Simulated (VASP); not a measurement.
# Cr (Im-3m) in VASP: further runs, part 2 of 2

VASP 6.6.1. The steps go on from the part before.

### 4 Density of states, LDA

Contents of POSCAR:

```
Cr
1.0
   -1.3942323889      1.3942323889      1.3942323889
    1.3942323889     -1.3942323889      1.3942323889
    1.3942323889      1.3942323889     -1.3942323889
Cr
1
Direct
    0.0000000000      0.0000000000      0.0000000000
```

Contents of INCAR.step1:

```
SYSTEM = Cr
ALGO     = Normal         ! electronic algorithm
EDIFF    = 1E-7           ! SCF threshold, eV
ENCUT    = 520            ! plane-wave cutoff, eV
ISIF     = 2              ! what is computed and relaxed
ISMEAR   = 0              ! smearing method
LASPH    = .TRUE.         ! aspherical terms in the spheres
LCHARG   = .TRUE.         ! write CHGCAR
LMAXMIX  = 4              ! l up to which the mixer works
LREAL    = .FALSE.        ! projectors in reciprocal space
LWAVE    = .FALSE.        ! write WAVECAR
NBANDS   = 12             ! bands
NELM     = 100            ! most SCF steps
PREC     = Accurate       ! precision mode
SIGMA    = 0.05           ! smearing width, eV
```

Contents of KPOINTS.step1:

```
k-points
0
G
  22 22 22
  0 0 0
```

Contents of INCAR.step2:

```
SYSTEM = Cr
ALGO     = Normal         ! electronic algorithm
EDIFF    = 1E-7           ! SCF threshold, eV
ENCUT    = 520            ! plane-wave cutoff, eV
ICHARG   = 11             ! starting density
ISIF     = 2              ! what is computed and relaxed
ISMEAR   = -5             ! smearing method
LASPH    = .TRUE.         ! aspherical terms in the spheres
LCHARG   = .FALSE.        ! write CHGCAR
LMAXMIX  = 4              ! l up to which the mixer works
LORBIT   = 10             ! projections on sites
LREAL    = .FALSE.        ! projectors in reciprocal space
LWAVE    = .FALSE.        ! write WAVECAR
NEDOS    = 1001           ! points of the DOS
NELM     = 100            ! most SCF steps
PREC     = Accurate       ! precision mode
SIGMA    = 0.05           ! smearing width, eV
```

Contents of KPOINTS.step2:

```
k-points
0
G
  33 33 33
  0 0 0
```

Potentials or basis: VASP PAW LDA potentials, release 64 (Cr_pv).

Launch:

```bash
$ cat potpaw_LDA.64/Cr_pv/POTCAR > POTCAR
$ cp INCAR.step1 INCAR
$ cp KPOINTS.step1 KPOINTS
$ mpirun -np 1 vasp_std > vasp.out
$ cp INCAR.step2 INCAR
$ cp KPOINTS.step2 KPOINTS
$ mpirun -np 1 vasp_std > vasp.out
```

OUTCAR:

```text
SYSTEM = Cr
   EDIFF = 1E-7
   ENCUT = 520
   ICHARG = 11
   ISIF = 2
   ISMEAR = -5
   LASPH = .TRUE.
   LORBIT = 10
   LREAL = .FALSE.
   NELM = 100
   PREC = Accurate

 ion  position               nearest neighbor table
   1  0.000  0.000  0.000-

  LATTYP: Found a body centered cubic cell.
 ALAT       =     2.7884647778

  Lattice vectors:

 A1 = (  -1.3942323889,   1.3942323889,   1.3942323889)
 A2 = (   1.3942323889,  -1.3942323889,   1.3942323889)
 A3 = (   1.3942323889,   1.3942323889,  -1.3942323889)

Analysis of symmetry for initial positions (statically):
=====================================================================
 Subroutine PRICEL returns:
 Original cell was already a primitive cell.

 Routine SETGRP: Setting up the symmetry group for a
 body centered cubic supercell.

 Subroutine GETGRP returns: Found 48 space group operations
 (whereof 48 operations were pure point group operations)
 out of a pool of 48 trial point group operations.

The static configuration has the point symmetry O_h .

Analysis of symmetry for dynamics (positions and initial velocities):
=====================================================================
 Subroutine PRICEL returns:
[... 163 lines left out ...]

 k-point     1 :       0.0000    0.0000    0.0000
  band No.  band energies     occupation
      1     -30.5146      2.00000
      2     -30.5146      2.00000
      3     -30.5146      2.00000
      4       3.7273      2.00000
      5      10.7236      2.00000
      6      10.7236      2.00000
      7      10.7236      2.00000
      8      12.9020      0.00000
      9      12.9020      0.00000
     10      17.1139      0.00000
[... 287 lines left out ...]
 k-point    24 :       0.2121    0.0303    0.0000
  band No.  band energies     occupation
      1     -31.0276      2.00000
      2     -30.6694      2.00000
      3     -30.5227      2.00000
      4       5.8179      2.00000
      5       9.9433      2.00000
      6      10.3932      2.00000
      7      12.3033     -0.00004
      8      12.5117      0.00000
      9      13.0189      0.00000
     10      17.1136      0.00000

 [... further k-points ...]
[... 5 lines left out ...]
  --------------------------------------------------------------------------------------
  -------------------------------------------------------------------------------------
  Total       -0.0536762     -0.0536762     -0.0536762      0.0000000      0.0000000      0.0000000
  in kB       -7.9328046     -7.9328046     -7.9328046      0.0000000      0.0000000      0.0000000
  external PRESSURE =      -7.9328046 kB  Pullay stress =       0.0000000 kB

 VOLUME and BASIS-vectors are now :
 -----------------------------------------------------------------------------
  energy-cutoff  :      520.00
  volume of cell :       10.84
      direct lattice vectors                 reciprocal lattice vectors
    -1.394232389  1.394232389  1.394232389     0.000000000  0.358620273  0.358620273
     1.394232389 -1.394232389  1.394232389     0.358620273  0.000000000  0.358620273
     1.394232389  1.394232389 -1.394232389     0.358620273  0.358620273  0.000000000

 POSITION                                       TOTAL-FORCE (eV/Angst)
 -----------------------------------------------------------------------------------
      0.00000      0.00000      0.00000         0.000000      0.000000      0.000000
 -----------------------------------------------------------------------------------
    total drift:                               -0.000000     -0.000000      0.000000

  FREE ENERGIE OF THE ION-ELECTRON SYSTEM (eV)
  ---------------------------------------------------
  free  energy   TOTEN  =       -10.6289776496 eV

  energy  without entropy=      -10.6289776496  energy(sigma->0) =      -10.62897765

 total charge

# of ion       s       p       d       tot
------------------------------------------
    1        0.449   6.442   4.314  11.204
```

OUTCAR.step1:

```text
SYSTEM = Cr
   EDIFF = 1E-7
   ENCUT = 520
   ISIF = 2
   ISMEAR = 0
   LASPH = .TRUE.
[... 578 lines left out ...]
 -----------------------------------------------------------------------------------
      0.00000      0.00000      0.00000         0.000000      0.000000     -0.000000
 -----------------------------------------------------------------------------------
    total drift:                                0.000000     -0.000000      0.000000

  FREE ENERGIE OF THE ION-ELECTRON SYSTEM (eV)
  ---------------------------------------------------
  free  energy   TOTEN  =       -10.6272779403 eV

  energy  without entropy=      -10.6260023094  energy(sigma->0) =      -10.62664012
```

It took 1.9 min on 1 thread of AMD EPYC 7R43 (Zen 3), shared host; peak memory 0.25 GiB.

What came out:

```yaml
Valence_electrons_inside_the_program's_atomic_spheres: Cr 11.20
```

Caveat: the run has no spin polarisation; tetrahedron occupations give inexact forces and stress in metals.

### 5 Overview

```csv
task,cell,further INCAR settings,k mesh for the DOS,occupations for the DOS,gap on the mesh (eV),pressure (GPa)
electric field gradients,"a = 2.415 Å, angles 109.5°, 1 atom",ALGO = Fast; EDIFF = 1e-08; NBANDS = 12,-,-,none,0.1
electric field gradients,"a = 2.498 Å, angles 109.5°, 1 atom",ALGO = Fast; EDIFF = 1e-08; NBANDS = 12,-,-,none,-24.5
density of states,"a = 2.415 Å, angles 109.5°, 1 atom",ALGO = Normal; EDIFF = 1e-07,33 × 33 × 33,tetrahedron,-,-
```

Alike in all rows: level LDA; potentials or basis VASP PAW LDA potentials, release 64 (Cr_pv); no spin polarisation; k mesh 22 × 22 × 22; cutoff (eV) 520; smearing gaussian 0.05 eV.

Caveats: the run has no spin polarisation; tetrahedron occupations give inexact forces and stress in metals (some runs).

Total energies depend on the potentials used, so only differences within one code and one set of settings carry meaning.
